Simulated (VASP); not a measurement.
# Ba (Im-3m) in VASP: single point with PBE

Aim: the single point of Ba with PBE.

Everything below comes from runs of VASP 6.6.1. Logs are shortened: lines on timing, memory, paths and dates and some standing lists are left out, and cuts for length are marked.

### 1 The cell of the first run

Symmetry: Im-3m, No. 229, cubic system. The conventional cell has a = 5.021 Å, b = 5.021 Å, c = 5.021 Å, α = 90.00°, β = 90.00°, γ = 90.00°. Within 5.7 Å of Ba (site symmetry m-3m) lie 14 Ba at 4.35 to 5.02 Å.

### 2 Single point, PBE, non-collinear spin, zero start, spin-orbit coupling

The input, INCAR:

```
ALGO     = Normal         # electronic algorithm
EDIFF    = 1E-7           # SCF threshold, eV
ENCUT    = 520            # plane-wave cutoff, eV
GGA      = PE             # functional
GGA_COMPAT= F            
ISIF     = 2              # what is computed and relaxed
ISMEAR   = -1             # smearing method
LASPH    = T              # aspherical terms in the spheres
LCHARG   = F              # write CHGCAR
LORBIT   = 11             # projections on sites
LORBMOM  = T            
LREAL    = F              # projectors in reciprocal space
LSORBIT  = T              # spin-orbit coupling
LWAVE    = F              # write WAVECAR
MAGMOM   = 0 0 0          # initial moments
NBANDS   = 21             # bands
NELM     = 150            # most SCF steps
PREC     = Accurate       # precision mode
SIGMA    = 0.05           # smearing width, eV
```

The input, KPOINTS:

```
k-points
0
Gamma
  14 14 14
```

The input, POSCAR:

```
Ba
1.0
   -2.5104485042      2.5104485042      2.5104485042
    2.5104485042     -2.5104485042      2.5104485042
    2.5104485042      2.5104485042     -2.5104485042
Ba
1
Direct
    0.0000000000      0.0000000000      0.0000000000
```

Potentials or basis: VASP PAW PBE potentials, release 64 (Ba_sv).

Launch:

```bash
> cat potpaw_PBE.64/Ba_sv/POTCAR > POTCAR
> mpirun -np 1 vasp_ncl > vasp.out
```

OUTCAR:

```text
EDIFF = 1E-7
   ENCUT = 520
   GGA = PE
   ISIF = 2
   ISMEAR = -1
   LASPH = T
   LORBIT = 11
   LREAL = F
   LSORBIT = T
   NELM = 150
   PREC = Accurate

 ion  position               nearest neighbor table
   1  0.000  0.000  0.000-

  LATTYP: Found a body centered cubic cell.
 ALAT       =     5.0208970084

  Lattice vectors:

 A1 = (  -2.5104485042,   2.5104485042,   2.5104485042)
 A2 = (   2.5104485042,  -2.5104485042,   2.5104485042)
 A3 = (   2.5104485042,   2.5104485042,  -2.5104485042)

Analysis of symmetry for initial positions (statically):
=====================================================================
 Subroutine PRICEL returns:
 Original cell was already a primitive cell.

 Routine SETGRP: Setting up the symmetry group for a
 body centered cubic supercell.

 Subroutine GETGRP returns: Found 48 space group operations
 (whereof 48 operations were pure point group operations)
 out of a pool of 48 trial point group operations.

The static configuration has the point symmetry O_h .

Analysis of symmetry for dynamics (positions and initial velocities):
=====================================================================
 Subroutine PRICEL returns:
 Original cell was already a primitive cell.

 Routine SETGRP: Setting up the symmetry group for a
 body centered cubic supercell.

 Subroutine GETGRP returns: Found 48 space group operations
 (whereof 48 operations were pure point group operations)
 out of a pool of 48 trial point group operations.

The dynamic configuration has the point symmetry O_h .

Analysis of structural, dynamic, and magnetic symmetry:
=====================================================================
 Subroutine PRICEL returns:
 Original cell was already a primitive cell.

 Routine SETGRP: Setting up the symmetry group for a
 body centered cubic supercell.

 Subroutine GETGRP returns: Found 48 space group operations
 (whereof 48 operations were pure point group operations)
 out of a pool of 48 trial point group operations.

The overall configuration has the point symmetry O_h .

 Subroutine INISYM returns: Found 48 space group operations
 (whereof 48 operations are pure point group operations),
 and found     1 'primitive' translations

----------------------------------------------------------------------------------------

                                     Primitive cell

  volume of cell :      63.2869

  direct lattice vectors                    reciprocal lattice vectors
    -2.510448504  2.510448504  2.510448504     0.000000000  0.199167599  0.199167599
     2.510448504 -2.510448504  2.510448504     0.199167599  0.000000000  0.199167599
     2.510448504  2.510448504 -2.510448504     0.199167599  0.199167599  0.000000000

  length of vectors
     4.348224359  4.348224359  4.348224359     0.281665519  0.281665519  0.281665519

  position of ions in fractional coordinates (direct lattice)
     0.000000000  0.000000000  0.000000000

  ion indices of the primitive-cell ions
   primitive index   ion index
                 1           1

----------------------------------------------------------------------------------------

 KPOINTS: k-points

Automatic generation of k-mesh.
 Grid dimensions read from file:
 generate k-points for:   14   14   14

 Generating k-lattice:

  Cartesian coordinates                     Fractional coordinates (reciprocal lattice)
     0.000000000  0.014226257  0.014226257     0.071428571  0.000000000  0.000000000
     0.014226257  0.000000000  0.014226257     0.000000000  0.071428571  0.000000000
     0.014226257  0.014226257  0.000000000     0.000000000  0.000000000  0.071428571

[... 48 lines left out ...]
   ISTART =      0    job   : 0-new  1-cont  2-samecut
   ICHARG =      2    charge: 1-file 2-atom 10-const
   ISPIN  =      1    spin polarized calculation?
   LNONCOLLINEAR =      T non collinear calculations
   LSORBIT =      T    spin-orbit coupling
   LASPH  =      T    aspherical Exc in radial PAW
   ENCUT  =  520.0 eV  38.22 Ry    6.18 a.u.   8.08  8.08  8.08*2*pi/ulx,y,z
   NELM   =    150;   NELMIN=  2; NELMDL= -5     # of ELM steps
   EDIFF  = 0.1E-06   stopping-criterion for ELM
   LREAL  =      F    real-space projection
   EDIFFG = 0.1E-05   stopping-criterion for IOM
   NSW    =      0    number of steps for IOM
   IBRION =     -1    ionic relax: 0-MD 1-quasi-New 2-CG
   NFREE  =      0    steps in history (QN), initial steepest desc. (CG)
   ISIF   =      2    stress and relaxation
   ISYM   =      2    0-nonsym 1-usesym 2-fastsym
   POTIM  = 0.5000    time-step for ionic-motion
   TEBEG  =    0.0;   TEEND  =   0.0 temperature during run
   PSTRESS=    0.0 pullay stress
   NELECT =      10.0000    total number of electrons
   NUPDOWN=      -1.0000    fix difference up-down
   EMIN   =  10.00;   EMAX   =-10.00  energy-range for DOS
   EFERMI =   0.00;   METHOD = LEGACY
   ISMEAR =    -1;   SIGMA  =   0.05  broadening in eV -4-tet -1-fermi 0-gaus
   EFERMI_NEDOS =   21; number of points for ismear=-14 and -15
   IALGO  =     38    algorithm
   IMIX   =      4    mixing-type and parameters
     AMIX     =   0.40;   BMIX     =  1.00
     AMIX_MAG =   1.60;   BMIX_MAG =  1.00
  volume/ion in A,a.u.               =      63.29       427.08
  Fermi-wavevector in a.u.,A,eV,Ry     =   0.885055  1.672511 10.657744  0.783322
  Thomas-Fermi vector in A             =   2.006037
   LORBIT       =     11    0 simple, 1 ext, 2 COOP (PROOUT), +10 PAW based schemes
   GGA     = PE    functional components
   LHFCALC =     F    Hartree Fock is set to
   AEXX    =    0.0000 exact exchange contribution
   IVDW    =     0    specifies the selected vdW correction
   LEPSILON=     F    determine dielectric tensor
   LRPA    =     F    only Hartree local field effects (RPA)
  energy-cutoff  :      520.00
  volume of cell :       63.29
 maximum number of plane-waves:      3446
   NGX = 17   NGY = 17   NGZ = 17

 number of electron      10.0000000 magnetization       0.0000000      0.0000000      0.0000000

 number of electron      10.0000000 magnetization      -0.0000000     -0.0000000      0.0000000

 number of electron      10.0000000 magnetization       0.0000000      0.0000000     -0.0000000

 Free energy of the ion-electron system (eV)
  ---------------------------------------------------
  ext. energy  EPLUGINS =         0.00000000
  ---------------------------------------------------
  free energy    TOTEN  =        -2.11185189 eV

  energy without entropy =       -2.10182008  energy(sigma->0) =       -2.10683598

 E-fermi :   1.6181     XC(G=0):  -7.3961

 val. band max:        1.5862368837   @ k =   0.2143   0.2143   0.1429
 cond. band min:       1.6266377260   @ k =   0.5000   0.5000   0.2857
 fundamental gap:      0.0404008423
 Fermi energy:         1.6180858547

 k-point     1 :       0.0000    0.0000    0.0000
  band No.  band energies     occupation
      1     -27.2653      1.00000
      2     -27.2653      1.00000
      3     -13.5857      1.00000
      4     -13.5857      1.00000
      5     -11.5794      1.00000
      6     -11.5794      1.00000
[... 565 lines left out ...]
     20       6.4076      0.00000
     21       7.8472      0.00000

 [... further k-points ...]

------------------------ aborting loop because EDIFF is reached ----------------------------------------

  FORCE on cell =-STRESS in cart. coord.  units (eV):
  Direction    XX          YY          ZZ          XY          YZ          ZX
  --------------------------------------------------------------------------------------
  -------------------------------------------------------------------------------------
  Total        0.0095330      0.0095330      0.0095330      0.0000000      0.0000000     -0.0000000
  in kB        0.2413381      0.2413381      0.2413381      0.0000000      0.0000000     -0.0000000
  external PRESSURE =       0.2413381 kB  Pullay stress =       0.0000000 kB

 VOLUME and BASIS-vectors are now :
 -----------------------------------------------------------------------------
  energy-cutoff  :      520.00
  volume of cell :       63.29
      direct lattice vectors                 reciprocal lattice vectors
    -2.510448504  2.510448504  2.510448504     0.000000000  0.199167599  0.199167599
     2.510448504 -2.510448504  2.510448504     0.199167599  0.000000000  0.199167599
     2.510448504  2.510448504 -2.510448504     0.199167599  0.199167599  0.000000000

 POSITION                                       TOTAL-FORCE (eV/Angst)
 -----------------------------------------------------------------------------------
      0.00000      0.00000      0.00000         0.000000      0.000000     -0.000000
 -----------------------------------------------------------------------------------
    total drift:                               -0.000000      0.000000      0.000000

  FREE ENERGIE OF THE ION-ELECTRON SYSTEM (eV)
  ---------------------------------------------------
  free  energy   TOTEN  =        -2.1118518856 eV

  energy  without entropy=       -2.1018200793  energy(sigma->0) =       -2.10683598

 orbital moment (x)

 # of ion     p       d       tot
 ----------------------------------------
  1         0.000   0.000   0.000
 ----------------------------------------
            0.000   0.000   0.000

 orbital moment (y)

 # of ion     p       d       tot
 ----------------------------------------
  1         0.000   0.000   0.000
 ----------------------------------------
            0.000   0.000   0.000

 orbital moment (z)

 # of ion     p       d       tot
 ----------------------------------------
  1         0.000   0.000   0.000
 ----------------------------------------
            0.000   0.000   0.000

 Spin-Orbit-Coupling matrix elements

 Ion:    1  E_soc:     -0.3982612
 l=   1
     0.0000000    -0.0662389    -0.0662389
    -0.0662389     0.0000000    -0.0662389
    -0.0662389    -0.0662389     0.0000000
 l=   2
     0.0000000     0.0000116     0.0000000     0.0000116    -0.0001495
     0.0000116     0.0000000    -0.0001121     0.0000116    -0.0000374
     0.0000000    -0.0001121     0.0000000    -0.0001121     0.0000000
     0.0000116     0.0000116    -0.0001121     0.0000000    -0.0000374
    -0.0001495    -0.0000374     0.0000000    -0.0000374     0.0000000
 l=   3
     0.0000000     0.0000000     0.0000000     0.0000000     0.0000000     0.0000000     0.0000000
     0.0000000     0.0000000     0.0000000     0.0000000     0.0000000     0.0000000     0.0000000
     0.0000000     0.0000000     0.0000000     0.0000000     0.0000000     0.0000000     0.0000000
     0.0000000     0.0000000     0.0000000     0.0000000     0.0000000     0.0000000     0.0000000
     0.0000000     0.0000000     0.0000000     0.0000000     0.0000000     0.0000000     0.0000000
     0.0000000     0.0000000     0.0000000     0.0000000     0.0000000     0.0000000     0.0000000
     0.0000000     0.0000000     0.0000000     0.0000000     0.0000000     0.0000000     0.0000000

 total charge

# of ion       s       p       d       tot
------------------------------------------
    1        2.068   5.548   0.273   7.889

 magnetization (x)

# of ion       s       p       d       tot
------------------------------------------
    1       -0.000  -0.000  -0.000  -0.000

 magnetization (y)

# of ion       s       p       d       tot
------------------------------------------
    1       -0.000   0.000  -0.000  -0.000

 magnetization (z)

# of ion       s       p       d       tot
------------------------------------------
    1       -0.000  -0.000   0.000  -0.000
```

Run time: 2.7 min. Hardware: 1 thread of Intel Xeon Platinum 8488C (Sapphire Rapids), shared host; peak memory 0.42 GiB.

What came out:

```
Free energy                                           : -2.1119 eV
Pressure                                              : 0.0 GPa
Net moment                                            : 0.00 μB per cell
Valence electrons inside the program's atomic spheres : Ba 7.89
```

Moments on the atoms (μB; x, y, z):
```
Ba  0.00 0.00 0.00
```
